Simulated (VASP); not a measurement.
# Sr (Fm-3m) in VASP: notebook

Runs on Sr. Level: r2SCAN. Tasks: single point, relaxation of cell and atoms.

Everything below comes from runs of VASP 6.6.1. Logs are shortened: lines on timing, memory, paths and dates and some standing lists are left out, and cuts for length are marked.

## 1. The cell of the first run

It takes space group Fm-3m (No. 225, cubic). The conventional cell has a = 6.105 Å, b = 6.105 Å, c = 6.105 Å, α = 90.00°, β = 90.00°, γ = 90.00°. Sr (site symmetry m-3m) has 12 Sr at 4.32 Å within 5.7 Å.

## 2. Single point, r2SCAN

POSCAR reads:

```
Sr
1.0
    0.0000000000      3.0522571623      3.0522571623
    3.0522571623      0.0000000000      3.0522571623
    3.0522571623      3.0522571623      0.0000000000
Sr
1
Direct
    0.0000000000      0.0000000000      0.0000000000
```

INCAR.step1 reads:

```
PREC     = Accurate       # precision mode
ENCUT    = 520            # plane-wave cutoff, eV
ISMEAR   = -1             # smearing method
SIGMA    = 0.1            # smearing width, eV
LREAL    = F              # projectors in reciprocal space
LASPH    = T              # aspherical terms in the spheres
NELM     = 100            # most SCF steps
NBANDS   = 11             # bands
GGA      = PE             # functional
ALGO     = Normal         # electronic algorithm
EDIFF    = 1E-4           # SCF threshold, eV
LWAVE    = T              # write WAVECAR
LCHARG   = F              # write CHGCAR
```

INCAR.step2 reads:

```
PREC     = Accurate       # precision mode
ENCUT    = 520            # plane-wave cutoff, eV
EDIFF    = 1E-6           # SCF threshold, eV
ISMEAR   = -1             # smearing method
SIGMA    = 0.1            # smearing width, eV
LREAL    = F              # projectors in reciprocal space
LASPH    = T              # aspherical terms in the spheres
NELM     = 100            # most SCF steps
ALGO     = Normal         # electronic algorithm
ISIF     = 2              # what is computed and relaxed
LWAVE    = F              # write WAVECAR
LCHARG   = F              # write CHGCAR
METAGGA  = R2SCAN         # meta-GGA
LMIXTAU  = T            
NBANDS   = 11             # bands
ISTART   = 1
```

KPOINTS reads:

```
regular mesh
0
Gamma
  6 6 6
```

Potentials or basis: VASP PAW PBE potentials, release 64 (Sr_sv).

The run is started by

```sh
> cat potpaw_PBE.64/Sr_sv/POTCAR > POTCAR
> cp INCAR.step1 INCAR
> mpirun -np 1 vasp_std > vasp.out
> cp INCAR.step2 INCAR
> mpirun -np 1 vasp_std > vasp.out
```

OUTCAR:

```text
PREC = Accurate
   ENCUT = 520
   EDIFF = 1E-6
   ISMEAR = -1
   LREAL = F
   LASPH = T
   NELM = 100
   ISIF = 2
   METAGGA = R2SCAN
   ISTART = 1

 ion  position               nearest neighbor table
   1  0.000  0.000  0.000-

  LATTYP: Found a face centered cubic cell.
 ALAT       =     6.1045143246

  Lattice vectors:

 A1 = (   0.0000000000,   3.0522571623,   3.0522571623)
 A2 = (   3.0522571623,   0.0000000000,   3.0522571623)
 A3 = (   3.0522571623,   3.0522571623,   0.0000000000)

Analysis of symmetry for initial positions (statically):
=====================================================================
 Subroutine PRICEL returns:
 Original cell was already a primitive cell.

 Routine SETGRP: Setting up the symmetry group for a
 face centered cubic supercell.

 Subroutine GETGRP returns: Found 48 space group operations
 (whereof 48 operations were pure point group operations)
 out of a pool of 48 trial point group operations.

The static configuration has the point symmetry O_h .

Analysis of symmetry for dynamics (positions and initial velocities):
=====================================================================
 Subroutine PRICEL returns:
 Original cell was already a primitive cell.

 Routine SETGRP: Setting up the symmetry group for a
 face centered cubic supercell.

 Subroutine GETGRP returns: Found 48 space group operations
 (whereof 48 operations were pure point group operations)
 out of a pool of 48 trial point group operations.

The dynamic configuration has the point symmetry O_h .

 Subroutine INISYM returns: Found 48 space group operations
 (whereof 48 operations are pure point group operations),
 and found     1 'primitive' translations

----------------------------------------------------------------------------------------

                                     Primitive cell

  volume of cell :      56.8713

  direct lattice vectors                    reciprocal lattice vectors
     0.000000000  3.052257162  3.052257162    -0.163813196  0.163813196  0.163813196
     3.052257162  0.000000000  3.052257162     0.163813196 -0.163813196  0.163813196
     3.052257162  3.052257162  0.000000000     0.163813196  0.163813196 -0.163813196

  length of vectors
     4.316543475  4.316543475  4.316543475     0.283732778  0.283732778  0.283732778

  position of ions in fractional coordinates (direct lattice)
     0.000000000  0.000000000  0.000000000

  ion indices of the primitive-cell ions
   primitive index   ion index
                 1           1

----------------------------------------------------------------------------------------

 KPOINTS: regular mesh

Automatic generation of k-mesh.
 Grid dimensions read from file:
 generate k-points for:    6    6    6

 Generating k-lattice:

  Cartesian coordinates                     Fractional coordinates (reciprocal lattice)
    -0.027302199  0.027302199  0.027302199     0.166666667  0.000000000  0.000000000
     0.027302199 -0.027302199  0.027302199     0.000000000  0.166666667  0.000000000
     0.027302199  0.027302199 -0.027302199     0.000000000  0.000000000  0.166666667

  Length of vectors
     0.047288796  0.047288796  0.047288796

  Shift w.r.t. Gamma in fractional coordinates (k-lattice)
     0.000000000  0.000000000  0.000000000

 Subroutine IBZKPT returns following result:
 ===========================================

 Found     16 irreducible k-points:

 Following reciprocal coordinates:
            Coordinates               Weight
  0.000000  0.000000  0.000000      1.000000
  0.166667  0.000000  0.000000      8.000000
  0.333333  0.000000  0.000000      8.000000
  0.500000  0.000000  0.000000      4.000000
  0.166667  0.166667  0.000000      6.000000
  0.333333  0.166667  0.000000     24.000000
[... 8 lines left out ...]
 -0.333333  0.333333  0.166667     24.000000
 -0.333333  0.500000  0.166667     12.000000
   k-points           NKPTS =     16   k-points in BZ     NKDIM =     16   number of bands    NBANDS=     11
   number of dos      NEDOS =    301   number of ions     NIONS =      1
   total plane-waves  NPLWV =  32768
   dimension x,y,z NGX =    32 NGY =   32 NGZ =   32
   dimension x,y,z NGXF=    64 NGYF=   64 NGZF=   64
   ions per type =               1
   NGX,Y,Z   is equivalent  to a cutoff of  12.32, 12.32, 12.32 a.u.
   NGXF,Y,Z  is equivalent  to a cutoff of  24.65, 24.65, 24.65 a.u.
 SYSTEM =  unknown system
   PREC   = accura    normal or accurate (medium, high low for compatibility)
   ISTART =      1    job   : 0-new  1-cont  2-samecut
   ICHARG =      0    charge: 1-file 2-atom 10-const
   ISPIN  =      1    spin polarized calculation?
   LNONCOLLINEAR =      F non collinear calculations
   LSORBIT =      F    spin-orbit coupling
   LASPH  =      T    aspherical Exc in radial PAW
   ENCUT  =  520.0 eV  38.22 Ry    6.18 a.u.   8.03  8.03  8.03*2*pi/ulx,y,z
   NELM   =    100;   NELMIN=  2; NELMDL=  0     # of ELM steps
   EDIFF  = 0.1E-05   stopping-criterion for ELM
   LREAL  =      F    real-space projection
   EDIFFG = 0.1E-04   stopping-criterion for IOM
   NSW    =      0    number of steps for IOM
   IBRION =     -1    ionic relax: 0-MD 1-quasi-New 2-CG
   NFREE  =      0    steps in history (QN), initial steepest desc. (CG)
   ISIF   =      2    stress and relaxation
   ISYM   =      2    0-nonsym 1-usesym 2-fastsym
   POTIM  = 0.5000    time-step for ionic-motion
   TEBEG  =    0.0;   TEEND  =   0.0 temperature during run
   PSTRESS=    0.0 pullay stress
   NELECT =      10.0000    total number of electrons
   NUPDOWN=      -1.0000    fix difference up-down
   EMIN   =  10.00;   EMAX   =-10.00  energy-range for DOS
   EFERMI =   0.00;   METHOD = LEGACY
   ISMEAR =    -1;   SIGMA  =   0.10  broadening in eV -4-tet -1-fermi 0-gaus
   EFERMI_NEDOS =   21; number of points for ismear=-14 and -15
   IALGO  =     38    algorithm
   IMIX   =      4    mixing-type and parameters
     AMIX     =   0.40;   BMIX     =  1.00
     AMIX_MAG =   1.60;   BMIX_MAG =  1.00
  volume/ion in A,a.u.               =      56.87       383.79
  Fermi-wavevector in a.u.,A,eV,Ry     =   0.917157  1.733176 11.444909  0.841177
  Thomas-Fermi vector in A             =   2.042094
   LORBIT       =      0    0 simple, 1 ext, 2 COOP (PROOUT), +10 PAW based schemes
   METAGGA = R2SCAN    functional components
   LHFCALC =     F    Hartree Fock is set to
   AEXX    =    0.0000 exact exchange contribution
   IVDW    =     0    specifies the selected vdW correction
   LEPSILON=     F    determine dielectric tensor
   LRPA    =     F    only Hartree local field effects (RPA)
 non-spin polarized calculation
  energy-cutoff  :      520.00
  volume of cell :       56.87
 maximum number of plane-waves:      1544
   NGX = 17   NGY = 17   NGZ = 17

 number of electron      10.0000000 magnetization

 Free energy of the ion-electron system (eV)
  ---------------------------------------------------
  ext. energy  EPLUGINS =         0.00000000
  ---------------------------------------------------
  free energy    TOTEN  =       -15.10763395 eV

  energy without entropy =      -15.05188967  energy(sigma->0) =      -15.07976181

 E-fermi :   1.4967     XC(G=0):  -7.6835

 val. band max:        1.4909122057   @ k =  -0.3333   0.3333   0.1667
 cond. band min:       1.5544061723   @ k =  -0.3333   0.3333   0.1667
 fundamental gap:      0.0634939666
 Fermi energy:         1.4966772350

 k-point     1 :       0.0000    0.0000    0.0000
  band No.  band energies     occupation
      1     -36.5921      2.00000
      2     -17.8565      2.00000
      3     -17.8565      2.00000
      4     -17.8565      2.00000
      5      -2.2898      2.00000
      6       4.1571      0.00000
      7       4.1571      0.00000
      8       4.1571      0.00000
      9       5.6555      0.00000
     10       5.6555      0.00000
     11       8.9094      0.00000

 k-point     2 :       0.1667    0.0000    0.0000
  band No.  band energies     occupation
      1     -36.5888      2.00000
      2     -17.9029      2.00000
      3     -17.8627      2.00000
      4     -17.8627      2.00000
      5      -1.8429      2.00000
      6       3.4925      0.00000
      7       4.3114      0.00000
      8       4.3115      0.00000
      9       5.4715      0.00000
     10       5.4715      0.00000
     11       9.4123      0.00000

 k-point     3 :       0.3333    0.0000    0.0000
  band No.  band energies     occupation
      1     -36.5823      2.00000
      2     -17.9937      2.00000
      3     -17.8750      2.00000
      4     -17.8750      2.00000
      5      -0.6665      2.00000
      6       2.3525      0.00038
      7       4.1531      0.00000
      8       4.1531      0.00000
      9       5.9979      0.00000
     10       5.9979      0.00000
     11       8.0541      0.00000

 k-point     4 :       0.5000    0.0000    0.0000
  band No.  band energies     occupation
      1     -36.5791      2.00000
      2     -18.0382      2.00000
      3     -17.8811      2.00000
      4     -17.8811      2.00000
      5       0.4464      1.99995
      6       1.4180      1.37434
      7       3.9666      0.00000
      8       3.9666      0.00000
      9       6.6994      0.00000
     10       6.6995      0.00000
     11       7.5677      0.00000

 k-point     5 :       0.1667    0.1667    0.0000
  band No.  band energies     occupation
      1     -36.5878      2.00000
      2     -17.9014      2.00000
      3     -17.8730      2.00000
      4     -17.8730      2.00000
      5      -1.6965      2.00000
      6       3.3857      0.00000
      7       4.4397      0.00000
      8       4.4397      0.00000
      9       4.6775      0.00000
     10       5.8805      0.00000
     11      10.3365      0.00000
[... 99 lines left out ...]
 k-point    13 :       0.5000    0.5000    0.0000
  band No.  band energies     occupation
      1     -36.5748      2.00000
      2     -18.0272      2.00000
      3     -17.9222      2.00000
      4     -17.9222      2.00000
      5       0.9299      1.99311
      6       2.0100      0.01172
      7       2.4641      0.00013
      8       6.6985      0.00000
      9       7.0021      0.00000
     10       7.0026      0.00000
     11       7.0421      0.00000

 k-point    14 :       0.5000    0.3333    0.1667
  band No.  band energies     occupation
      1     -36.5780      2.00000
      2     -17.9918      2.00000
      3     -17.9298      2.00000
      4     -17.8967      2.00000
      5       0.2745      1.99999
      6       2.3344      0.00046
      7       2.8201      0.00000
      8       4.7649      0.00000
      9       5.6223      0.00000
     10       6.9717      0.00000
     11       7.8091      0.00000

 k-point    15 :      -0.3333    0.3333    0.1667
  band No.  band energies     occupation
      1     -36.5759      2.00000
      2     -17.9972      2.00000
      3     -17.9518      2.00000
      4     -17.9069      2.00000
      5       1.4909      1.02882
      6       1.5544      0.71911
      7       2.6156      0.00003
      8       4.4692      0.00000
      9       6.1138      0.00000
     10       7.0953      0.00000
     11       7.1449      0.00000

 k-point    16 :      -0.3333    0.5000    0.1667
  band No.  band energies     occupation
      1     -36.5748      2.00000
      2     -18.0012      2.00000
      3     -17.9487      2.00000
      4     -17.9236      2.00000
      5       1.3892      1.49107
      6       2.0810      0.00578
      7       2.3039      0.00062
      8       4.5507      0.00000
      9       7.0061      0.00000
     10       7.2220      0.00000
     11       7.2544      0.00000

------------------------ aborting loop because EDIFF is reached ----------------------------------------

  FORCE on cell =-STRESS in cart. coord.  units (eV):
  Direction    XX          YY          ZZ          XY          YZ          ZX
  --------------------------------------------------------------------------------------
  -------------------------------------------------------------------------------------
  Total        0.0075036      0.0075036      0.0075036      0.0000000      0.0000000      0.0000000
  in kB        0.2113900      0.2113900      0.2113900      0.0000000      0.0000000      0.0000000
  external PRESSURE =       0.2113900 kB  Pullay stress =       0.0000000 kB

 VOLUME and BASIS-vectors are now :
 -----------------------------------------------------------------------------
  energy-cutoff  :      520.00
  volume of cell :       56.87
      direct lattice vectors                 reciprocal lattice vectors
     0.000000000  3.052257162  3.052257162    -0.163813196  0.163813196  0.163813196
     3.052257162  0.000000000  3.052257162     0.163813196 -0.163813196  0.163813196
     3.052257162  3.052257162  0.000000000     0.163813196  0.163813196 -0.163813196

 POSITION                                       TOTAL-FORCE (eV/Angst)
 -----------------------------------------------------------------------------------
      0.00000      0.00000      0.00000         0.000000      0.000000      0.000000
 -----------------------------------------------------------------------------------
    total drift:                                0.000000      0.000000      0.000000

  FREE ENERGIE OF THE ION-ELECTRON SYSTEM (eV)
  ---------------------------------------------------
  free  energy   TOTEN  =       -15.1076339550 eV

  energy  without entropy=      -15.0518896657  energy(sigma->0) =      -15.07976181
```

Wall time 23 s (1 thread of AMD EPYC 9R45 (Zen 5), shared host); peak memory 0.15 GiB.

Results:

- Free energy: -15.1076 eV
- Pressure: 0.0 GPa
- Band gap on the k mesh: zero (bands 5 and 6 overlap by 0.07 eV)

Levels at points of the mesh, in eV from the Fermi level:
| k point | band 3 | band 4 | band 5 | band 6 | band 7 | band 8 |
| --- | --- | --- | --- | --- | --- | --- |
| (0.00, 0.00, 0.00) | -19.35 | -19.35 | -3.79 | 2.66 | 2.66 | 2.66 |
| (0.50, 0.00, 0.00) | -19.38 | -19.38 | -1.05 | -0.08 | 2.47 | 2.47 |
| (0.50, 0.50, 0.00) | -19.42 | -19.42 | -0.57 | 0.51 | 0.97 | 5.20 |

Caveat: the PAW data sets were made with another functional, which shifts forces and pressure a little.

## 3. Relaxation of cell and atoms, r2SCAN

This run uses another cell than the first one, of 56.32 Å³/atom.

POSCAR reads:

```
Sr
1.0
    0.0000000000      3.0423500000      3.0423500000
    3.0423500000      0.0000000000      3.0423500000
    3.0423500000      3.0423500000      0.0000000000
Sr
1
Direct
    0.0000000000      0.0000000000      0.0000000000
```

INCAR.step1 reads:

```
SYSTEM = Sr
PREC = Accurate
ENCUT = 600
ISMEAR = -1
SIGMA = 0.1
LREAL = .FALSE.
LASPH = .TRUE.
NELM = 100
GGA = PE
ALGO = Normal
EDIFF = 1E-4
LWAVE = .TRUE.
LCHARG = .FALSE.
```

INCAR.step2 reads:

```
SYSTEM = Sr
PREC = Accurate
ENCUT = 600
EDIFF = 1E-7
ISMEAR = -1
SIGMA = 0.1
LREAL = .FALSE.
LASPH = .TRUE.
NELM = 100
ALGO = Normal
ISIF = 3
LWAVE = .FALSE.
LCHARG = .FALSE.
METAGGA = R2SCAN
LMIXTAU = .TRUE.
IBRION = 2
NSW = 60
EDIFFG = -0.01
ISTART = 1
```

KPOINTS reads:

```
Automatic mesh
0
G
  6 6 6
  0 0 0
```

Potentials or basis: VASP PAW PBE potentials, release 64 (Sr_sv).

The run is started by

```sh
> cat potpaw_PBE.64/Sr_sv/POTCAR > POTCAR
> cp INCAR.step1 INCAR
> mpirun -np 1 vasp_std > vasp.out
> cp INCAR.step2 INCAR
> mpirun -np 1 vasp_std > vasp.out
```

It took 1.7 min on 1 thread of AMD EPYC 9R45 (Zen 5), shared host; peak memory 0.19 GiB.

The run converged. Its results:

* Free energy: -15.1078 eV
* Relaxed volume: 56.95 Å³/atom
* Relaxed cell: a = 4.319 Å, b = 4.319 Å, c = 4.319 Å, α = 60.00°, β = 60.00°, γ = 60.00°
* Space group after relaxing (to 0.1 Å): Fm-3m (No. 225)
* Energy gained by relaxing: 0.3 meV/atom
* Ionic steps: 3
* Pressure after relaxing: 0.0 GPa
* Band gap on the k mesh: zero (bands 5 and 6 overlap by 0.07 eV)

The path:
```
step  energy change (eV)  largest force (eV/Å)  pressure (GPa)  volume (Å³)
   1              0.0000                0.0000            0.13        56.32
   2             -0.0002                0.0000            0.05        56.70
   3             -0.0003                0.0000            0.00        56.95
```

Final structure:
```
Sr
1.0
     0.00000    3.05366    3.05366
     3.05366    0.00000    3.05366
     3.05366    3.05366    0.00000
Sr
1
Cartesian
  0.0000 0.0000 0.0000
```

Levels at points of the mesh, in eV from the Fermi level:
```tsv
k point	band 1	band 2	band 3	band 4	band 5	band 6	band 7	band 8	band 9
(0.00, 0.00, 0.00)	-38.09	-19.36	-19.36	-19.36	-3.78	2.66	2.66	2.66	4.16
(0.50, 0.00, 0.00)	-38.08	-19.54	-19.38	-19.38	-1.05	-0.08	2.47	2.47	5.20
(0.50, 0.50, 0.00)	-38.07	-19.53	-19.42	-19.42	-0.56	0.52	0.96	5.20	5.50
```

Caveat: the PAW data sets were made with another functional, which shifts forces and pressure a little. Zero-point motion and thermal expansion aren't in these numbers.

The gap in the log of VASP goes by the Fermi energy; the results here count the filled bands.